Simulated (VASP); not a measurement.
Set up this calculation in VASP 6.6.1, as the native input.

- Task: relaxation of the atoms
- Functional: PBE
- Dispersion: D3(BJ)
- Potentials or basis: VASP PAW PBE potentials, release 64 (Al, As)
- Cutoff: 450 eV
- k mesh: 9 × 9 × 1
- Occupations: gaussian, width 0.05 eV
- Spin: no spin polarisation
- Dipole correction: yes
- Atoms held fixed (from 0): [2]
- Further INCAR settings: ALGO = Normal; EDIFF = 1e-07; NELMDL = -8; IBRION = 2; EDIFFG = -0.003; NSW = 40
- Atoms held along some axes (from 0): atom 0 along a and b; atom 1 along a and b; atom 3 along a and b

The structure of AlAs lies in POSCAR:

```
AlAs
1.0
    4.0381638224      0.0000000000      0.0000000000
   -2.0190819112      3.4971524548      0.0000000000
    0.0000000000      0.0000000000     18.4172775195
Al As
2 2
Selective dynamics
Direct
    0.3333333333      0.6666666667      0.2692384232  F F T
    0.0000000000      1.0000000000      0.5044598752  F F T
    0.6666666667      0.3333333333      0.2443357872  F F F
    0.3333333333      0.6666666667      0.4795572391  F F T
```

One way to write it, as run:

INCAR

```
  PREC = Accurate
  ENCUT = 450
  EDIFF = 1E-7
  ISMEAR = 0
  SIGMA = 0.05
  LREAL = False
  LASPH = True
  NELM = 120
  ALGO = Normal
  ISIF = 2
  LWAVE = False
  LCHARG = False
  LDIPOL = True
  IDIPOL = 3
  DIPOL = 0.5 0.5 0.374
  GGA = PE
  IVDW = 12
  IBRION = 2
  NSW = 40
  EDIFFG = -0.003
  GGA_COMPAT = False
  NELMIN = 4
  NELMDL = -8
```

KPOINTS

```
Automatic mesh
0
Gamma
  9 9 1
```

Potentials or basis: VASP PAW PBE potentials, release 64 (Al, As).

Launch:

```sh
$ cat potpaw_PBE.64/Al/POTCAR potpaw_PBE.64/As/POTCAR > POTCAR
$ mpirun -np 1 vasp_std > vasp.out
```

Results of the run:

| Property | Result |
| --- | --- |
| Energy gained by relaxing | 83.3 meV/atom |
| Ionic steps | 32 |
| Band gap on the k mesh | 0.69 eV |
| Dispersion energy per atom | -0.210 eV |

Caveat: semilocal functionals underestimate gaps, and a narrow one can read as zero.

Wall time 25 min on 1 thread of Oxide Virtual Turin-like Processor (shared host), peak memory 0.29 GiB.
